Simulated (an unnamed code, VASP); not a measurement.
## MgO in VASP and in the unnamed code

File POSCAR:

```
MgO
1.0
    3.5318375992      0.0000000000      0.0000000000
   -1.7659187996      3.0586610829      0.0000000000
    0.0000000000      0.0000000000      4.0733115916
Mg O
2 2
Direct
    0.6666666667      0.3333333333      0.7500000000
    0.3333333333      0.6666666667      0.2500000000
    0.6666666667      0.3333333333      0.2500000000
    0.3333333333      0.6666666667      0.7500000000
```

The input INCAR.step1:

```
SYSTEM = MgO
ALGO = Normal
EDIFF = 1E-4
ENCUT = 520
GGA = PE
ISMEAR = 0
LASPH = .TRUE.
LCHARG = .FALSE.
LREAL = .FALSE.
LWAVE = .TRUE.
NBANDS = 16
NELM = 60
PREC = Accurate
SIGMA = 0.05
```

The input INCAR.step2:

```
SYSTEM = MgO
ALGO = Normal
EDIFF = 1E-6
ENCUT = 520
ISIF = 2
ISMEAR = 0
ISTART = 1
LASPH = .TRUE.
LCHARG = .TRUE.
LELF = .TRUE.
LMIXTAU = .TRUE.
LREAL = .FALSE.
LVHAR = .TRUE.
LWAVE = .FALSE.
METAGGA = R2SCAN
NBANDS = 16
NELM = 60
PREC = Accurate
SIGMA = 0.05
```

Contents of KPOINTS:

```
k-points
0
G
  12 12 6
  0 0 0
```

Input for the unnamed code:

```yaml
crystal:
  lattice:
    - [3.5318375992, 0.0, 0.0]
    - [-1.7659187996, 3.0586610829, 0.0]
    - [0.0, 0.0, 4.0733115916]
  atoms:
    - { symbol: Mg, position: [0.6666666667, 0.3333333333, 0.75] }
    - { symbol: Mg, position: [0.3333333333, 0.6666666667, 0.25] }
    - { symbol: O, position: [0.6666666667, 0.3333333333, 0.25] }
    - { symbol: O, position: [0.3333333333, 0.6666666667, 0.75] }
basis:
  ecutwfc: 500
kpoints:
  mp_grid: { grid: [12, 12, 6] }
hamiltonian:
  xc: r2scan
scf:
  occupations: { method: gaussian, width: 0.05 }
output:
  forces: true
  stress: true
  eigenvalues: true
```

Alike in both runs: task single point; functional r2SCAN; k mesh 12 × 12 × 6; occupations gaussian, width 0.05 eV; no spin polarisation.

|  | VASP | unnamed code |
| --- | --- | --- |
| version | VASP 6.6.1 | unnamed code |
| potentials or method | VASP PAW PBE potentials, release 64 (Mg, O) | scalar-relativistic, plane waves, PAW |
| plane-wave cutoff (eV) | 520 | 500 |
| valence electrons in the cell | 16 | 32 |

```csv
,VASP,unnamed code,unnamed code less VASP
gap on the k mesh at the Fermi level (eV),4.12,4.13,+0.011
least direct gap on the mesh (eV),4.12,4.13,+0.011
pressure (GPa),0.0,0.8,+0.80
"traceless stress, the component that is largest in VASP (GPa)",5.34,5.48,+0.138
```

VASP's potentials were made for PBE, not for r2SCAN. VASP's potentials hold 16 valence electrons a cell and the unnamed code's 32, so a difference there can come from the potentials and not from the codes.

How long it took:

|  | VASP | unnamed code |
| --- | --- | --- |
| wall time | not given | 8.1 s |
| run on | 1 core | 1 thread |
| processor | Intel Xeon 6975P-C (Granite Rapids) | Arm Neoverse V2 |
| launch command | `mpirun -np 1 vasp_std > vasp.out` | `dft run input.yaml --threads 1 --pin off --max-ram 2560MiB --backend cpu --events-out ev --progress --plain --runs-dir out` |

Each run was timed once on a host shared with other jobs, which can slow it. A run may also have computed things that aren't shown. The unnamed code was a development build. These times show the scale of the cost.
